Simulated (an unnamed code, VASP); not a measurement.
Si2BN in VASP and in the unnamed code

```
Si B N
1.0
     4.32749    0.00000    0.04681
     0.00000    3.20684    0.00000
    -0.06896    0.00000    6.40428
Si B N
4 2 2
Direct
  0.37445 0.00000 0.75000
  0.37446 0.00000 0.25000
  0.87588 0.50000 0.49999
  0.87589 0.50000 0.99999
  0.12467 0.00000 0.00002
  0.12467 0.00000 0.50000
  0.62499 0.50000 0.75000
  0.62499 0.50000 0.25001
```

Change from the starting cell: the structure that the rattled cell fell into.

Alike in both runs: functional PBE; k mesh 4 × 6 × 4; occupations gaussian, width 0.1 eV; no spin polarisation.

The unnamed code relaxed the structure, and its values are those at the end. VASP's run is a single point on that final structure, the one shown.

|  | VASP | unnamed code |
| --- | --- | --- |
| version | VASP 6.6.1 | unnamed code |
| potentials or method | VASP PAW PBE potentials, release 64 (Si, B, N), cutoff 520 eV | scalar-relativistic, plane waves, PAW |
| valence electrons in the cell | 32 | 32 |

```tsv
	VASP	unnamed code	unnamed code less VASP
gap on the k mesh at the Fermi level (eV)	none	none	-
pressure (GPa)	-0.2	-0.1	+0.06
rms of the force components (eV/Å)	0.010	0.010	+0.0005
```

A gap of «none» marks a metal or a gap that the smearing closes. With one functional, cell and mesh, what is left measures potentials, basis and numerics.

The k mesh is coarse, so the values compare programs but aren't converged.

Cost of the runs:

- unnamed code: 128 s of wall time on 1 thread of an Intel Xeon at 2.5 GHz (Skylake/Cascade Lake), started by `dft run input.yaml --threads 1 --pin off --max-ram 2560MiB --backend cpu --events-out ev --progress --plain --runs-dir out`.

Each run was timed once on a shared host, so it is rough. The unnamed code's time covers its whole relaxation, of 9 steps. The unnamed code was a development build.
